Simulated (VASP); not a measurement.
# ZrS2 in VASP: notebook

Runs on ZrS2. Level: PBE+D3(BJ). Tasks: single point.

All numbers are computed with VASP 6.6.1; they aren't measurements. Logs are shortened: lines on timing, memory, paths and dates and some standing lists are left out, and cuts for length are marked.

## 1. The cell of the first run

The cell holds a slab with vacuum, 6 atoms: a = 3.542 Å, b = 3.542 Å, c = 23.803 Å, α = 90.00°, β = 90.00°, γ = 120.00°.

## 2. Single point, PBE+D3(BJ) (layers slid over each other)

Contents of INCAR:

```
PREC = Accurate
ENCUT = 400
EDIFF = 1E-6
ISMEAR = 0
SIGMA = 0.05
LREAL = F
LASPH = T
NELM = 120
ALGO = Normal
ISIF = 2
LWAVE = F
LCHARG = F
LDIPOL = T
IDIPOL = 3
DIPOL = 0.5 0.5 0.389
GGA = PE
IVDW = 12
NBANDS = 33
GGA_COMPAT = F
NELMDL = -8
```

Contents of KPOINTS:

```
regular mesh
0
Gamma
  9 9 1
```

Contents of POSCAR:

```
ZrS2
1.0
    3.5417231155      0.0000000000      0.0000000000
   -1.7708615578      3.0672221911      0.0000000000
    0.0000000000      0.0000000000     23.8028223139
Zr S
2 4
Direct
    0.0000000000      0.0000000000      0.2552514781
    1.3333333333      0.6666666667      0.5225059689
    0.3333333333      0.6666666667      0.3214497447
    0.3333333333      0.6666666667      0.1890532114
    1.0000000000      0.0000000000      0.5887042355
    1.0000000000      0.0000000000      0.4563077022
```

Potentials or basis: VASP PAW PBE potentials, release 64 (Zr_sv, S).

Started as:

```
$ cat potpaw_PBE.64/Zr_sv/POTCAR potpaw_PBE.64/S/POTCAR > POTCAR
$ mpirun -np 1 vasp_std > vasp.out
```

OUTCAR:

```text
PREC = Accurate
   ENCUT = 400
   EDIFF = 1E-6
   ISMEAR = 0
   LREAL = F
   LASPH = T
   NELM = 120
   ISIF = 2
   GGA = PE
   IVDW = 12
   NELMDL = -8
 IVDW          = 12

 ion  position               nearest neighbor table
   1  0.000  0.000  0.255-   3 2.58   3 2.58   3 2.58   4 2.58   4 2.58   4 2.58
   2  0.333  0.667  0.523-   5 2.58   5 2.58   5 2.58   6 2.58   6 2.58   6 2.58
   3  0.333  0.667  0.321-   1 2.58   1 2.58   1 2.58
   4  0.333  0.667  0.189-   1 2.58   1 2.58   1 2.58
   5  0.000  0.000  0.589-   2 2.58   2 2.58   2 2.58
   6  0.000  0.000  0.456-   2 2.58   2 2.58   2 2.58

  LATTYP: Found a hexagonal cell.
 ALAT       =     3.5417231155
 C/A-ratio  =     6.7206897710

  Lattice vectors:

 A1 = (   3.5417231155,   0.0000000000,   0.0000000000)
 A2 = (  -1.7708615578,   3.0672221911,   0.0000000000)
 A3 = (   0.0000000000,   0.0000000000,  23.8028223139)

Analysis of symmetry for initial positions (statically):
=====================================================================
 Subroutine PRICEL returns:
 Original cell was already a primitive cell.

 Routine SETGRP: Setting up the symmetry group for a
 hexagonal supercell.

 Subroutine GETGRP returns: Found 12 space group operations
 (whereof  6 operations were pure point group operations)
 out of a pool of 24 trial point group operations.

The static configuration has the point symmetry C_3v.
 The point group associated with its full space group is D_3d.

Analysis of symmetry for dynamics (positions and initial velocities):
=====================================================================
 Subroutine PRICEL returns:
 Original cell was already a primitive cell.

 Routine SETGRP: Setting up the symmetry group for a
 hexagonal supercell.

 Subroutine GETGRP returns: Found 12 space group operations
 (whereof  6 operations were pure point group operations)
 out of a pool of 24 trial point group operations.

The dynamic configuration has the point symmetry C_3v.
 The point group associated with its full space group is D_3d.

 Subroutine INISYM returns: Found 12 space group operations
 (whereof  6 operations are pure point group operations),
 and found     1 'primitive' translations

----------------------------------------------------------------------------------------

                                     Primitive cell

  volume of cell :     258.5761

  direct lattice vectors                    reciprocal lattice vectors
     3.541723115  0.000000000  0.000000000     0.282348441  0.163013948  0.000000000
    -1.770861558  3.067222191  0.000000000     0.000000000  0.326027897  0.000000000
     0.000000000  0.000000000 23.802822314     0.000000000  0.000000000  0.042011825

  length of vectors
     3.541723115  3.541723115 23.802822314     0.326027897  0.326027897  0.042011825

  position of ions in fractional coordinates (direct lattice)
     0.000000000  0.000000000  0.255251478
     0.333333333  0.666666667  0.522505969
     0.333333333  0.666666667  0.321449745
     0.333333333  0.666666667  0.189053211
     0.000000000  0.000000000  0.588704236
     0.000000000  0.000000000  0.456307702

  ion indices of the primitive-cell ions
   primitive index   ion index
                 1           1
                 2           2
                 3           3
                 4           4
                 5           5
                 6           6

----------------------------------------------------------------------------------------

 KPOINTS: regular mesh

Automatic generation of k-mesh.
 Grid dimensions read from file:
 generate k-points for:    9    9    1

 Generating k-lattice:

  Cartesian coordinates                     Fractional coordinates (reciprocal lattice)
     0.031372049  0.018112661  0.000000000     0.111111111 -0.000000000  0.000000000
     0.000000000  0.036225322  0.000000000     0.000000000  0.111111111  0.000000000
     0.000000000  0.000000000  0.042011825     0.000000000  0.000000000  1.000000000

  Length of vectors
     0.036225322  0.036225322  0.042011825

  Shift w.r.t. Gamma in fractional coordinates (k-lattice)
     0.000000000  0.000000000  0.000000000

 Subroutine IBZKPT returns following result:
 ===========================================

 Found     12 irreducible k-points:

 Following reciprocal coordinates:
            Coordinates               Weight
  0.000000  0.000000  0.000000      1.000000
  0.111111  0.000000  0.000000      6.000000
  0.222222  0.000000  0.000000      6.000000
  0.333333  0.000000  0.000000      6.000000
  0.444444  0.000000  0.000000      6.000000
  0.111111  0.111111  0.000000      6.000000
  0.222222  0.111111  0.000000     12.000000
  0.333333  0.111111  0.000000     12.000000
  0.444444  0.111111  0.000000      6.000000
  0.222222  0.222222  0.000000      6.000000
  0.333333  0.222222  0.000000     12.000000
  0.333333  0.333333  0.000000      2.000000
   k-points           NKPTS =     12   k-points in BZ     NKDIM =     12   number of bands    NBANDS=     33
   number of dos      NEDOS =    301   number of ions     NIONS =      6
   total plane-waves  NPLWV =  92160
   dimension x,y,z NGX =    24 NGY =   24 NGZ =  160
   dimension x,y,z NGXF=    48 NGYF=   48 NGZF=  320
   ions per type =               2   4
   NGX,Y,Z   is equivalent  to a cutoff of  11.27, 11.27, 11.17 a.u.
   NGXF,Y,Z  is equivalent  to a cutoff of  22.53, 22.53, 22.35 a.u.
 SYSTEM =  unknown system
   PREC   = accura    normal or accurate (medium, high low for compatibility)
   ISTART =      0    job   : 0-new  1-cont  2-samecut
   ICHARG =      2    charge: 1-file 2-atom 10-const
   ISPIN  =      1    spin polarized calculation?
   LNONCOLLINEAR =      F non collinear calculations
   LSORBIT =      F    spin-orbit coupling
   LASPH  =      T    aspherical Exc in radial PAW
   ENCUT  =  400.0 eV  29.40 Ry    5.42 a.u.   5.78  5.78 38.82*2*pi/ulx,y,z
   NELM   =    120;   NELMIN=  2; NELMDL= -8     # of ELM steps
   EDIFF  = 0.1E-05   stopping-criterion for ELM
   LREAL  =      F    real-space projection
   EDIFFG = 0.1E-04   stopping-criterion for IOM
   NSW    =      0    number of steps for IOM
   IBRION =     -1    ionic relax: 0-MD 1-quasi-New 2-CG
   NFREE  =      0    steps in history (QN), initial steepest desc. (CG)
   ISIF   =      2    stress and relaxation
   ISYM   =      2    0-nonsym 1-usesym 2-fastsym
   POTIM  = 0.5000    time-step for ionic-motion
   TEBEG  =    0.0;   TEEND  =   0.0 temperature during run
   PSTRESS=    0.0 pullay stress
   NELECT =      48.0000    total number of electrons
   NUPDOWN=      -1.0000    fix difference up-down
   EMIN   =  10.00;   EMAX   =-10.00  energy-range for DOS
   EFERMI =   0.00;   METHOD = LEGACY
   ISMEAR =     0;   SIGMA  =   0.05  broadening in eV -4-tet -1-fermi 0-gaus
   EFERMI_NEDOS =   21; number of points for ismear=-14 and -15
   IALGO  =     38    algorithm
   IMIX   =      4    mixing-type and parameters
     AMIX     =   0.40;   BMIX     =  1.00
     AMIX_MAG =   1.60;   BMIX_MAG =  1.00
  volume/ion in A,a.u.               =      43.10       290.83
  Fermi-wavevector in a.u.,A,eV,Ry     =   0.933883  1.764783 11.866151  0.872137
  Thomas-Fermi vector in A             =   2.060631
   LORBIT       =      0    0 simple, 1 ext, 2 COOP (PROOUT), +10 PAW based schemes
   GGA     = PE    functional components
   LHFCALC =     F    Hartree Fock is set to
   AEXX    =    0.0000 exact exchange contribution
   IVDW    =    12    specifies the selected vdW correction
   LEPSILON=     F    determine dielectric tensor
   LRPA    =     F    only Hartree local field effects (RPA)
 non-spin polarized calculation
 Gauss-broadening in eV      SIGMA  =   0.05
  energy-cutoff  :      400.00
  volume of cell :      258.58
 maximum number of plane-waves:      4719
 NGX is ok and might be reduce to    24
   NGX = 11   NGY = 11   NGZ = 77

 dipolmoment           0.000000      0.000000      0.000020 electrons x Angstroem

 number of electron      47.9999990 magnetization

 dipolmoment           0.000000      0.000000     -0.000002 electrons x Angstroem

 Free energy of the ion-electron system (eV)
  ---------------------------------------------------
  ext. energy  EPLUGINS =         0.00000000
  ---------------------------------------------------
  free energy    TOTEN  =       -41.71786819 eV

  energy without entropy =      -41.71786819  energy(sigma->0) =      -41.71786819

 E-fermi :  -0.5487     XC(G=0):  -5.4359

 val. band max:       -0.7996685377   @ k =   0.1111   0.0000   0.0000
 cond. band min:      -0.0386497365   @ k =   0.4444   0.0000   0.0000
 fundamental gap:      0.7610188012
 Fermi energy:        -0.5486617184

 k-point     1 :       0.0000    0.0000    0.0000
  band No.  band energies     occupation
      1     -49.4623      2.00000
      2     -49.4623      2.00000
      3     -27.4883      2.00000
      4     -27.4882      2.00000
      5     -27.3865      2.00000
      6     -27.3865      2.00000
[... 25 lines left out ...]
     32       2.9248      0.00000
     33       2.9974      0.00000

 k-point     2 :       0.1111    0.0000    0.0000
  band No.  band energies     occupation
      1     -49.4589      2.00000
      2     -49.4588      2.00000
      3     -27.4790      2.00000
      4     -27.4789      2.00000
      5     -27.4286      2.00000
      6     -27.4286      2.00000
[... 25 lines left out ...]
     32       3.0652      0.00000
     33       3.1594      0.00000
[... 322 lines left out ...]
     32       4.2926      0.00000
     33       4.6334      0.00000

 k-point    12 :       0.3333    0.3333    0.0000
  band No.  band energies     occupation
      1     -49.4290      2.00000
      2     -49.4290      2.00000
      3     -27.6569      2.00000
      4     -27.6569      2.00000
      5     -27.5972      2.00000
      6     -27.5971      2.00000
[... 25 lines left out ...]
     32       4.4024      0.00000
     33       4.8510      0.00000

------------------------ aborting loop because EDIFF is reached ----------------------------------------

 vacuum level on the upper side and lower side of the slab       (xc-potential included)        -0.114        -0.115

 Edisp (eV)   -1.77529

 E8    (eV) :    -0.7756

  FORCE on cell =-STRESS in cart. coord.  units (eV):
  Direction    XX          YY          ZZ          XY          YZ          ZX
  --------------------------------------------------------------------------------------
  -------------------------------------------------------------------------------------
  Total      -0.27377    -0.27377    -0.62458     0.00000     0.00000     0.00000
  in kB      -1.69634    -1.69634    -3.87001     0.00000     0.00000     0.00000
  external pressure =       -2.42 kB  Pullay stress =        0.00 kB

 VOLUME and BASIS-vectors are now :
 -----------------------------------------------------------------------------
  energy-cutoff  :      400.00
  volume of cell :      258.58
      direct lattice vectors                 reciprocal lattice vectors
     3.541723115  0.000000000  0.000000000     0.282348441  0.163013948  0.000000000
    -1.770861558  3.067222191  0.000000000     0.000000000  0.326027897  0.000000000
     0.000000000  0.000000000 23.802822314     0.000000000  0.000000000  0.042011825

 POSITION                                       TOTAL-FORCE (eV/Angst)
 -----------------------------------------------------------------------------------
      0.00000      0.00000      6.07571        -0.000000     -0.000000      0.047421
     -0.00000      2.04481     12.43712         0.000000      0.000000     -0.047421
     -0.00000      2.04481      7.65141         0.000000      0.000000      0.028671
     -0.00000      2.04481      4.50000         0.000000      0.000000      0.013182
      0.00000      0.00000     14.01282         0.000000      0.000000     -0.013182
      0.00000      0.00000     10.86141         0.000000     -0.000000     -0.028671
 -----------------------------------------------------------------------------------
    total drift:                                0.000000     -0.000000     -0.000053

  FREE ENERGIE OF THE ION-ELECTRON SYSTEM (eV)
  ---------------------------------------------------
  free  energy   TOTEN  =       -43.4931631038 eV

  energy  without entropy=      -43.4931631038  energy(sigma->0) =      -43.49316310

 vacuum level on the upper side and lower side of the slab         5.751         5.750
```

Wall time 4.3 min (1 thread of Intel Xeon 8481C, shared host); peak memory 0.31 GiB.

Results:

- Free energy: -43.4932 eV
- Largest force: 0.047 eV/Å
- Band gap on the k mesh: 0.76 eV (least direct gap 1.13 eV)
- Dispersion energy per atom: -0.296 eV

Forces in eV/Å, atoms in the order of the input:
```
Zr   0.000  0.000  0.047
Zr   0.000  0.000 -0.047
S    0.000  0.000  0.029
S    0.000  0.000  0.013
S    0.000  0.000 -0.013
S    0.000  0.000 -0.029
```

Caveat: the cell differs from its parent crystal (layers slid over each other); semilocal functionals underestimate gaps, and a narrow one can read as zero.

## 3. Single point, PBE+D3(BJ)

Contents of INCAR:

```
PREC = Accurate
ENCUT = 400
EDIFF = 1E-6
ISMEAR = 0
SIGMA = 0.05
LREAL = False
LASPH = True
NELM = 120
ALGO = Normal
ISIF = 2
LWAVE = False
LCHARG = True
LDIPOL = True
IDIPOL = 3
DIPOL = 0.5 0.5 0.400
GGA = PE
IVDW = 12
LELF = True
LVHAR = True
LVACPOTAV = True
NBANDS = 33
GGA_COMPAT = False
NELMDL = -8
```

Contents of KPOINTS:

```
Automatic mesh
0
Gamma
  9 9 1
```

Contents of POSCAR:

```
ZrS2
1.0
    3.5417231155      0.0000000000      0.0000000000
   -1.7708615578      3.0672221911      0.0000000000
    0.0000000000      0.0000000000     23.8028223139
Zr S
2 4
Direct
    0.0000000000      0.0000000000      0.2552514781
    0.6666666667      1.3333333333      0.5447722360
    0.3333333333      0.6666666667      0.3214497447
    0.3333333333      0.6666666667      0.1890532114
    0.3333333333      0.6666666667      0.6109705027
    0.3333333333      0.6666666667      0.4785739694
```

Potentials or basis: VASP PAW PBE potentials, release 64 (Zr_sv, S).

Started as:

```
$ cat potpaw_PBE.64/Zr_sv/POTCAR potpaw_PBE.64/S/POTCAR > POTCAR
$ mpirun -np 1 vasp_std > vasp.out
```

Run time: 3.5 min. Hardware: 1 thread of Intel Xeon (Emerald Rapids), shared host; peak memory 0.31 GiB.

It converged, with:

```yaml
Free_energy: -43.4229 eV
Largest_force: 0.045 eV/Å
Band_gap_on_the_k_mesh: 0.83 eV (least direct gap 1.10 eV)
Dispersion_energy_per_atom: -0.283 eV
```

Forces in eV/Å, atoms in the order of the input:
```
Zr   0.000  0.000  0.045
Zr   0.000  0.000 -0.045
S    0.000  0.000  0.027
S    0.000  0.000 -0.005
S    0.000  0.000  0.005
S    0.000  0.000 -0.027
```

Levels at points of the mesh, in eV from the valence-band top:
```tsv
k point	band 20	band 21	band 22	band 23	band 24	band 25	band 26	band 27	band 28	band 29
(0.00, 0.00, 0.00)	-0.73	-0.73	-0.72	-0.72	-0.22	2.14	2.44	3.67	3.67	3.69
```
